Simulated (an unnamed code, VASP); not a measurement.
## Al3BN2 in VASP and in the unnamed code

The input INCAR:

```
SYSTEM = Al3BN2
PREC = Accurate ; ENCUT = 600
EDIFF = 1E-7 ; ISMEAR = 0
SIGMA = 0.15 ; LREAL = .FALSE.
LASPH = .TRUE. ; NELM = 120
ALGO = Normal ; ISIF = 3
LWAVE = .FALSE. ; LCHARG = .FALSE.
GGA = PE ; IBRION = 2
NSW = 36 ; EDIFFG = -0.08
GGA_COMPAT = .FALSE. ; NELMIN = 4
```

KPOINTS

```
Automatic mesh
0
G
  3 3 3
  0 0 0
```

Contents of POSCAR:

```
Al3BN2
1.0
    2.7384453900      1.5810421900      3.5360895200
   -2.7384453900      1.5810421900      3.5360895200
    0.0000000000     -3.1620843700      3.5360895200
Al B N
3 1 2
Direct
    0.7944582000      0.7944582000      0.7944582000
    0.2055418000      0.2055418000      0.2055418000
    0.0000000000      0.0000000000      0.0000000000
    0.5000000000      0.5000000000      0.5000000000
    0.3820227700      0.3820227700      0.3820227700
    0.6179772300      0.6179772300      0.6179772300
```

Input for the unnamed code:

```yaml
crystal:
  lattice:
    - [2.73844539, 1.58104219, 3.53608952]
    - [-2.73844539, 1.58104219, 3.53608952]
    - [0.0, -3.16208437, 3.53608952]
  atoms:
    - { symbol: Al, position: [0.7944582, 0.7944582, 0.7944582] }
    - { symbol: Al, position: [0.2055418, 0.2055418, 0.2055418] }
    - { symbol: Al, position: [0.0, 0.0, 0.0] }
    - { symbol: B, position: [0.5, 0.5, 0.5] }
    - { symbol: "N", position: [0.38202277, 0.38202277, 0.38202277] }
    - { symbol: "N", position: [0.61797723, 0.61797723, 0.61797723] }
basis:
  ecutwfc: 420
kpoints:
  mp_grid: { grid: [3, 3, 3] }
hamiltonian:
  xc: pbe
scf:
  occupations: { method: gaussian, width: 0.15 }
  lower_state_search: "off"
output:
  forces: true
  stress: true
  eigenvalues: true
relax:
  adjacent_minimum: "off"
  f_tol: 0.08
  max_steps: 16
  cell: { stress_tol: 0.8 }
```

Alike in both runs: task relaxation of cell and atoms; functional PBE; k mesh 3 × 3 × 3; occupations gaussian, width 0.15 eV; no spin polarisation.

|  | VASP | unnamed code |
| --- | --- | --- |
| version | VASP 6.6.1 | unnamed code |
| potentials or method | VASP PAW PBE potentials, release 64 (Al, B, N), cutoff 600 eV | scalar-relativistic, plane waves, PAW |
| valence electrons in the cell | 22 | 22 |

```tsv
	VASP	unnamed code	unnamed code less VASP
gap on the k mesh at the Fermi level, each at its own relaxed structure (eV)	none	none	-
relaxed volume (Å³/atom)	12.43	12.59	+0.163
relaxed length of the cell vector where the two differ most in proportion (Å)	4.707	4.716	+0.0089
```

A gap of «none» marks a metal or a gap that the smearing closes.

The k mesh is coarse, so the values compare programs but aren't converged. Noted on VASP's run: the volume moved by over 15 %.

Cost of the runs:

- unnamed code: 19 s of wall time on 1 thread of an Intel Xeon at 2.5 GHz (Skylake/Cascade Lake), started by `dft run input.yaml --threads 1 --pin off --max-ram 2560MiB --backend cpu --events-out ev --progress --plain --runs-dir out`.

Each time is that of a single run on a host shared with other jobs, which can slow it. The unnamed code's time covers its whole relaxation, of 9 steps. The unnamed code was a development build.
